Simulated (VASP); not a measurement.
# HgTe (I-4m2) in VASP: notebook

The runs below take HgTe through single point, with r2SCAN.

All numbers are computed with VASP 6.6.1; they aren't measurements. Logs are shortened: lines on timing, memory, paths and dates and some standing lists are left out, and cuts for length are marked.

### Step 1. The cell of the first run

Symmetry: I-4m2, No. 119, tetragonal system. Conventional cell: a = 6.091 Å, b = 6.091 Å, c = 3.119 Å, α = 90.00°, β = 90.00°, γ = 90.00°. Hg (site symmetry -4m2) has 2 Hg at 3.12 Å and 8 Te at 3.14 to 3.84 Å within 4.1 Å. Within 4.1 Å of Te (site symmetry -4m2) lie 2 Te at 3.12 Å and 8 Hg at 3.14 to 3.84 Å.

### Step 2. Single point, r2SCAN

File POSCAR:

```
HgTe
1.0
   -3.0456000000      3.0456000000      1.5594100000
    3.0456000000     -3.0456000000      1.5594100000
    3.0456000000      3.0456000000     -1.5594100000
Hg Te
1 1
Direct
    0.2500000000      0.7500000000      0.5000000000
    0.0000000000      0.0000000000      0.0000000000
```

File INCAR.step1:

```
  PREC = Accurate
  ENCUT = 550
  ISMEAR = -1
  SIGMA = 0.05
  LREAL = False
  LASPH = True
  NELM = 120
  NBANDS = 16
  GGA = PE
  ALGO = Normal
  EDIFF = 1E-5
  LWAVE = True
  LCHARG = False
  GGA_COMPAT = False
```

File INCAR.step2:

```
  PREC = Accurate
  ENCUT = 550
  EDIFF = 1E-6
  ISMEAR = -1
  SIGMA = 0.05
  LREAL = False
  LASPH = True
  NELM = 120
  ALGO = Normal
  ISIF = 2
  LWAVE = False
  LCHARG = False
  METAGGA = R2SCAN
  LMIXTAU = True
  NBANDS = 16
  ISTART = 1
  GGA_COMPAT = False
```

File KPOINTS:

```
regular mesh
0
Gamma
  5 5 5
```

Potentials or basis: VASP PAW PBE potentials, release 64 (Hg, Te).

Run with:

```console
> cat potpaw_PBE.64/Hg/POTCAR potpaw_PBE.64/Te/POTCAR > POTCAR
> cp INCAR.step1 INCAR
> mpirun -np 1 vasp_std > vasp.out
> cp INCAR.step2 INCAR
> mpirun -np 1 vasp_std > vasp.out
```

OUTCAR:

```text
PREC = Accurate
   ENCUT = 550
   EDIFF = 1E-6
   ISMEAR = -1
   LREAL = False
   LASPH = True
   NELM = 120
   ISIF = 2
   METAGGA = R2SCAN
   ISTART = 1

 ion  position               nearest neighbor table
   1  0.250  0.750  0.500-   2 3.14   2 3.14   2 3.14   2 3.14
   2  0.000  0.000  0.000-   1 3.14   1 3.14   1 3.14   1 3.14

  LATTYP: Found a body centered tetragonal cell.
 ALAT       =     6.0912000000
 C/A-ratio  =     0.5120206199

  Lattice vectors:

 A1 = (  -3.0456000000,   3.0456000000,   1.5594100000)
 A2 = (   3.0456000000,  -3.0456000000,   1.5594100000)
 A3 = (   3.0456000000,   3.0456000000,  -1.5594100000)

Analysis of symmetry for initial positions (statically):
=====================================================================
 Subroutine PRICEL returns:
 Original cell was already a primitive cell.

 Routine SETGRP: Setting up the symmetry group for a
 body centered tetragonal supercell.

 Subroutine GETGRP returns: Found  8 space group operations
 (whereof  8 operations were pure point group operations)
 out of a pool of 16 trial point group operations.

The static configuration has the point symmetry D_2d.

Analysis of symmetry for dynamics (positions and initial velocities):
=====================================================================
 Subroutine PRICEL returns:
 Original cell was already a primitive cell.

 Routine SETGRP: Setting up the symmetry group for a
 body centered tetragonal supercell.

 Subroutine GETGRP returns: Found  8 space group operations
 (whereof  8 operations were pure point group operations)
 out of a pool of 16 trial point group operations.

The dynamic configuration has the point symmetry D_2d.

 Subroutine INISYM returns: Found  8 space group operations
 (whereof  8 operations are pure point group operations),
 and found     1 'primitive' translations

----------------------------------------------------------------------------------------

                                     Primitive cell

  volume of cell :      57.8583

  direct lattice vectors                    reciprocal lattice vectors
    -3.045600000  3.045600000  1.559410000     0.000000000  0.164171263  0.320634086
     3.045600000 -3.045600000  1.559410000     0.164171263  0.000000000  0.320634086
     3.045600000  3.045600000 -1.559410000     0.164171263  0.164171263  0.000000000

  length of vectors
     4.580733377  4.580733377  4.580733377     0.360219962  0.360219962  0.232173227

  position of ions in fractional coordinates (direct lattice)
     0.250000000  0.750000000  0.500000000
     0.000000000  0.000000000  0.000000000

  ion indices of the primitive-cell ions
   primitive index   ion index
                 1           1
                 2           2

----------------------------------------------------------------------------------------

 KPOINTS: regular mesh

Automatic generation of k-mesh.
 Grid dimensions read from file:
 generate k-points for:    5    5    5

 Generating k-lattice:

  Cartesian coordinates                     Fractional coordinates (reciprocal lattice)
     0.000000000  0.032834253  0.064126817     0.200000000  0.000000000 -0.000000000
     0.032834253  0.000000000  0.064126817     0.000000000  0.200000000 -0.000000000
     0.032834253  0.032834253  0.000000000     0.000000000  0.000000000  0.200000000

  Length of vectors
     0.072043992  0.072043992  0.046434645

  Shift w.r.t. Gamma in fractional coordinates (k-lattice)
     0.000000000  0.000000000  0.000000000

 Subroutine IBZKPT returns following result:
 ===========================================

 Found     18 irreducible k-points:

 Following reciprocal coordinates:
            Coordinates               Weight
  0.000000  0.000000  0.000000      1.000000
  0.200000 -0.000000  0.000000      8.000000
  0.400000 -0.000000  0.000000      8.000000
  0.200000  0.200000 -0.000000      8.000000
  0.400000  0.200000  0.000000     16.000000
 -0.400000  0.200000  0.000000     16.000000
[... 10 lines left out ...]
 -0.400000  0.400000  0.400000      4.000000
 -0.400000 -0.400000  0.400000      2.000000
   k-points           NKPTS =     18   k-points in BZ     NKDIM =     18   number of bands    NBANDS=     16
   number of dos      NEDOS =    301   number of ions     NIONS =      2
   total plane-waves  NPLWV =  46656
   dimension x,y,z NGX =    36 NGY =   36 NGZ =   36
   dimension x,y,z NGXF=    72 NGYF=   72 NGZF=   72
   ions per type =               1   1
   NGX,Y,Z   is equivalent  to a cutoff of  13.07, 13.07, 13.07 a.u.
   NGXF,Y,Z  is equivalent  to a cutoff of  26.13, 26.13, 26.13 a.u.
 SYSTEM =  unknown system
   PREC   = accura    normal or accurate (medium, high low for compatibility)
   ISTART =      1    job   : 0-new  1-cont  2-samecut
   ICHARG =      0    charge: 1-file 2-atom 10-const
   ISPIN  =      1    spin polarized calculation?
   LNONCOLLINEAR =      F non collinear calculations
   LSORBIT =      F    spin-orbit coupling
   LASPH  =      T    aspherical Exc in radial PAW
   ENCUT  =  550.0 eV  40.42 Ry    6.36 a.u.   8.76  8.76  8.76*2*pi/ulx,y,z
   NELM   =    120;   NELMIN=  2; NELMDL=  0     # of ELM steps
   EDIFF  = 0.1E-05   stopping-criterion for ELM
   LREAL  =      F    real-space projection
   EDIFFG = 0.1E-04   stopping-criterion for IOM
   NSW    =      0    number of steps for IOM
   IBRION =     -1    ionic relax: 0-MD 1-quasi-New 2-CG
   NFREE  =      0    steps in history (QN), initial steepest desc. (CG)
   ISIF   =      2    stress and relaxation
   ISYM   =      2    0-nonsym 1-usesym 2-fastsym
   POTIM  = 0.5000    time-step for ionic-motion
   TEBEG  =    0.0;   TEEND  =   0.0 temperature during run
   PSTRESS=    0.0 pullay stress
   NELECT =      18.0000    total number of electrons
   NUPDOWN=      -1.0000    fix difference up-down
   EMIN   =  10.00;   EMAX   =-10.00  energy-range for DOS
   EFERMI =   0.00;   METHOD = LEGACY
   ISMEAR =    -1;   SIGMA  =   0.05  broadening in eV -4-tet -1-fermi 0-gaus
   EFERMI_NEDOS =   21; number of points for ismear=-14 and -15
   IALGO  =     38    algorithm
   IMIX   =      4    mixing-type and parameters
     AMIX     =   0.40;   BMIX     =  1.00
     AMIX_MAG =   1.60;   BMIX_MAG =  1.00
  volume/ion in A,a.u.               =      28.93       195.22
  Fermi-wavevector in a.u.,A,eV,Ry     =   1.109286  2.096247 16.742188  1.230516
  Thomas-Fermi vector in A             =   2.245824
   LORBIT       =      0    0 simple, 1 ext, 2 COOP (PROOUT), +10 PAW based schemes
   METAGGA = R2SCAN    functional components
   LHFCALC =     F    Hartree Fock is set to
   AEXX    =    0.0000 exact exchange contribution
   IVDW    =     0    specifies the selected vdW correction
   LEPSILON=     F    determine dielectric tensor
   LRPA    =     F    only Hartree local field effects (RPA)
 non-spin polarized calculation
  energy-cutoff  :      550.00
  volume of cell :       57.86
 maximum number of plane-waves:      1708
   NGX = 17   NGY = 17   NGZ = 17

 number of electron      18.0000002 magnetization

 Free energy of the ion-electron system (eV)
  ---------------------------------------------------
  ext. energy  EPLUGINS =         0.00000000
  ---------------------------------------------------
  free energy    TOTEN  =       -74.56006486 eV

  energy without entropy =      -74.54583558  energy(sigma->0) =      -74.55295022

 E-fermi :   4.0873     XC(G=0): -10.3467

 val. band max:        4.0376550857   @ k =  -0.4000  -0.4000   0.2000
 cond. band min:       4.1066052324   @ k =  -0.4000   0.2000   0.0000
 fundamental gap:      0.0689501467
 Fermi energy:         4.0873263294

 k-point     1 :       0.0000    0.0000    0.0000
  band No.  band energies     occupation
      1      -8.6797      2.00000
      2      -3.4553      2.00000
      3      -2.7194      2.00000
      4      -2.6564      2.00000
      5      -2.2421      2.00000
      6      -2.2421      2.00000
[... 8 lines left out ...]
     15      14.7950      0.00000
     16      16.2132      0.00000

 k-point     2 :       0.2000   -0.0000    0.0000
  band No.  band energies     occupation
      1      -8.0272      2.00000
      2      -2.9068      2.00000
      3      -2.7024      2.00000
      4      -2.6624      2.00000
      5      -2.5082      2.00000
      6      -2.4973      2.00000
[... 8 lines left out ...]
     15      14.0428      0.00000
     16      14.2511      0.00000

 k-point     3 :       0.4000   -0.0000    0.0000
  band No.  band energies     occupation
      1      -6.4783      2.00000
      2      -2.9656      2.00000
      3      -2.8563      2.00000
      4      -2.6701      2.00000
      5      -2.4725      2.00000
      6      -2.1614      2.00000
[... 8 lines left out ...]
     15      13.0903      0.00000
     16      16.2809      0.00000

 k-point     4 :       0.2000    0.2000   -0.0000
  band No.  band energies     occupation
      1      -6.5544      2.00000
      2      -2.9844      2.00000
      3      -2.8967      2.00000
      4      -2.6654      2.00000
      5      -2.4934      2.00000
      6      -2.0608      2.00000
[... 8 lines left out ...]
     15      13.6267      0.00000
     16      14.0403      0.00000

 k-point     5 :       0.4000    0.2000    0.0000
  band No.  band energies     occupation
      1      -6.3463      2.00000
      2      -2.9974      2.00000
      3      -2.8592      2.00000
      4      -2.5383      2.00000
      5      -2.4587      2.00000
      6      -2.2655      2.00000
[... 8 lines left out ...]
     15      14.1306      0.00000
     16      14.9459      0.00000

 k-point     6 :      -0.4000    0.2000    0.0000
  band No.  band energies     occupation
      1      -7.7810      2.00000
      2      -2.9376      2.00000
      3      -2.8174      2.00000
      4      -2.6826      2.00000
      5      -2.4923      2.00000
      6      -2.4281      2.00000
[... 8 lines left out ...]
     15      14.2786      0.00000
     16      16.0503      0.00000

 k-point     7 :      -0.2000    0.2000    0.0000
  band No.  band energies     occupation
      1      -8.5188      2.00000
      2      -3.4623      2.00000
      3      -2.7850      2.00000
      4      -2.7220      2.00000
      5      -2.2430      2.00000
      6      -2.2197      2.00000
[... 8 lines left out ...]
     15      16.2645      0.00000
     16      17.1117      0.00000

 k-point     8 :       0.4000    0.4000   -0.0000
  band No.  band energies     occupation
      1      -7.6057      2.00000
      2      -2.9552      2.00000
      3      -2.8792      2.00000
      4      -2.7126      2.00000
      5      -2.4866      2.00000
      6      -2.3902      2.00000
[... 8 lines left out ...]
     15      15.7364      0.00000
     16      16.9730      0.00000

 k-point     9 :      -0.4000    0.4000    0.0000
  band No.  band energies     occupation
      1      -8.2149      2.00000
      2      -3.4846      2.00000
      3      -2.9610      2.00000
      4      -2.9224      2.00000
      5      -2.2267      2.00000
      6      -2.1920      2.00000
[... 8 lines left out ...]
     15      15.4244      0.00000
     16      17.3946      0.00000
[... 58 lines left out ...]
 k-point    13 :      -0.2000    0.4000    0.2000
  band No.  band energies     occupation
      1      -7.6467      2.00000
      2      -2.9561      2.00000
      3      -2.7456      2.00000
      4      -2.6419      2.00000
      5      -2.4399      2.00000
      6      -2.4085      2.00000
[... 8 lines left out ...]
     15      15.7617      0.00000
     16      16.6075      0.00000

 k-point    14 :      -0.4000   -0.4000    0.2000
  band No.  band energies     occupation
      1      -7.5592      2.00000
      2      -2.9605      2.00000
      3      -2.6731      2.00000
      4      -2.6066      2.00000
      5      -2.4360      2.00000
      6      -2.3012      2.00000
[... 8 lines left out ...]
     15      15.7311      0.00000
     16      16.6267      0.00000

 k-point    15 :      -0.2000   -0.4000    0.2000
  band No.  band energies     occupation
      1      -6.3236      2.00000
      2      -2.9699      2.00000
      3      -2.9685      2.00000
      4      -2.5201      2.00000
      5      -2.4318      2.00000
      6      -2.0784      2.00000
[... 8 lines left out ...]
     15      15.3686      0.00000
     16      16.1718      0.00000

 k-point    16 :      -0.2000   -0.2000    0.2000
  band No.  band energies     occupation
      1      -6.6631      2.00000
      2      -2.9392      2.00000
      3      -2.9392      2.00000
      4      -2.7178      2.00000
      5      -2.5134      2.00000
      6      -1.9644      2.00000
[... 8 lines left out ...]
     15      15.6889      0.00000
     16      15.6889      0.00000

 k-point    17 :      -0.4000    0.4000    0.4000
  band No.  band energies     occupation
      1      -8.0857      2.00000
      2      -3.4891      2.00000
      3      -2.4916      2.00000
      4      -2.4557      2.00000
      5      -2.2123      2.00000
      6      -2.1821      2.00000
[... 8 lines left out ...]
     15      17.2622      0.00000
     16      18.1801      0.00000

 k-point    18 :      -0.4000   -0.4000    0.4000
  band No.  band energies     occupation
      1      -7.5301      2.00000
      2      -2.9680      2.00000
      3      -2.5654      2.00000
      4      -2.5654      2.00000
      5      -2.4239      2.00000
      6      -2.1194      2.00000
[... 8 lines left out ...]
     15      16.2238      0.00000
     16      16.4628      0.00000

------------------------ aborting loop because EDIFF is reached ----------------------------------------

  FORCE on cell =-STRESS in cart. coord.  units (eV):
  Direction    XX          YY          ZZ          XY          YZ          ZX
  --------------------------------------------------------------------------------------
  -------------------------------------------------------------------------------------
  Total       -0.8388109     -0.8388109      0.8985073      0.0000000      0.0000000      0.0000000
  in kB      -23.2278298    -23.2278298     24.8809047      0.0000000      0.0000000      0.0000000
  external PRESSURE =      -7.1915850 kB  Pullay stress =       0.0000000 kB

 VOLUME and BASIS-vectors are now :
 -----------------------------------------------------------------------------
  energy-cutoff  :      550.00
  volume of cell :       57.86
      direct lattice vectors                 reciprocal lattice vectors
    -3.045600000  3.045600000  1.559410000     0.000000000  0.164171263  0.320634086
     3.045600000 -3.045600000  1.559410000     0.164171263  0.000000000  0.320634086
     3.045600000  3.045600000 -1.559410000     0.164171263  0.164171263  0.000000000

 POSITION                                       TOTAL-FORCE (eV/Angst)
 -----------------------------------------------------------------------------------
      3.04560      0.00000      0.77970         0.000000      0.000000      0.000000
      0.00000      0.00000      0.00000        -0.000000     -0.000000     -0.000000
 -----------------------------------------------------------------------------------
    total drift:                                0.000000     -0.000000      0.000000

  FREE ENERGIE OF THE ION-ELECTRON SYSTEM (eV)
  ---------------------------------------------------
  free  energy   TOTEN  =       -74.5600648558 eV

  energy  without entropy=      -74.5458355832  energy(sigma->0) =      -74.55295022
```

Run time: 2.9 min. Hardware: 1 thread of Intel Xeon 8481C, shared host; peak memory 0.22 GiB.

Results:

| Property | Result |
| --- | --- |
| Free energy | -74.5601 eV |
| Pressure | -0.7 GPa |
| Band gap on the k mesh | zero (bands 9 and 10 overlap by 1.82 eV) |

Stress tensor (GPa, compression positive):
```
-2.32  0.00  0.00
 0.00 -2.32  0.00
 0.00  0.00  2.49
```

Caveat: the k points lie up to 0.45 Å⁻¹ apart, too coarse for converged energies and pressures of a metal; the PAW data sets were made with another functional, which shifts forces and pressure a little; spin-orbit coupling is left out, which moves the levels of the heavy elements.

### Step 3. Single point, r2SCAN

POSCAR is that of step 2.

File INCAR.step1:

```
SYSTEM = HgTe
PREC     = Accurate       ! precision mode
ENCUT    = 550            ! plane-wave cutoff, eV
ISMEAR   = -1             ! smearing method
SIGMA    = 0.05           ! smearing width, eV
LREAL    = .FALSE.        ! projectors in reciprocal space
LASPH    = .TRUE.         ! aspherical terms in the spheres
NELM     = 120            ! most SCF steps
NBANDS   = 16             ! bands
GGA      = PE             ! functional
ALGO     = Normal         ! electronic algorithm
EDIFF    = 1E-5           ! SCF threshold, eV
LWAVE    = .TRUE.         ! write WAVECAR
LCHARG   = .FALSE.        ! write CHGCAR
GGA_COMPAT= .FALSE.
```

File INCAR.step2:

```
SYSTEM = HgTe
PREC     = Accurate       ! precision mode
ENCUT    = 550            ! plane-wave cutoff, eV
EDIFF    = 1E-6           ! SCF threshold, eV
ISMEAR   = -1             ! smearing method
SIGMA    = 0.05           ! smearing width, eV
LREAL    = .FALSE.        ! projectors in reciprocal space
LASPH    = .TRUE.         ! aspherical terms in the spheres
NELM     = 120            ! most SCF steps
ALGO     = Normal         ! electronic algorithm
ISIF     = 2              ! what is computed and relaxed
LWAVE    = .FALSE.        ! write WAVECAR
LCHARG   = .FALSE.        ! write CHGCAR
METAGGA  = R2SCAN         ! meta-GGA
LMIXTAU  = .TRUE.       
NBANDS   = 16             ! bands
ISTART   = 1            
GGA_COMPAT= .FALSE.
```

File KPOINTS:

```
Automatic mesh
0
G
  4 4 4
  0 0 0
```

Potentials or basis: VASP PAW PBE potentials, release 64 (Hg, Te).

Run with:

```console
> cat potpaw_PBE.64/Hg/POTCAR potpaw_PBE.64/Te/POTCAR > POTCAR
> cp INCAR.step1 INCAR
> mpirun -np 1 vasp_std > vasp.out
> cp INCAR.step2 INCAR
> mpirun -np 1 vasp_std > vasp.out
```

Wall time 55 s (1 thread of Intel Xeon 8481C, shared host); peak memory 0.22 GiB.

It converged, with:

* Free energy: -74.7227 eV
* Pressure: -1.2 GPa
* Band gap on the k mesh: zero (bands 9 and 10 overlap by 2.42 eV)

Stress tensor (GPa, compression positive):
```
-5.61  0.00  0.00
 0.00 -5.61  0.00
 0.00  0.00  7.53
```

Levels at points of the mesh, in eV from the Fermi level:
```csv
k point,band 7,band 8,band 9,band 10,band 11,band 12
"(0.00, 0.00, 0.00)",-3.11,-2.18,-2.18,4.23,5.30,7.65
"(0.50, 0.00, 0.00)",-4.32,-1.72,-0.82,0.30,3.75,4.51
"(0.50, 0.50, 0.00)",-6.10,-0.62,1.91,2.67,3.46,4.13
"(0.50, 0.50, 0.50)",-4.21,-4.10,-4.10,3.87,8.18,8.95
```

Caveat: the k points lie up to 0.57 Å⁻¹ apart, too coarse for converged energies and pressures of a metal; the PAW data sets were made with another functional, which shifts forces and pressure a little; spin-orbit coupling is left out, which moves the levels of the heavy elements.

The gap in the log of VASP goes by the Fermi energy; the results here count the filled bands.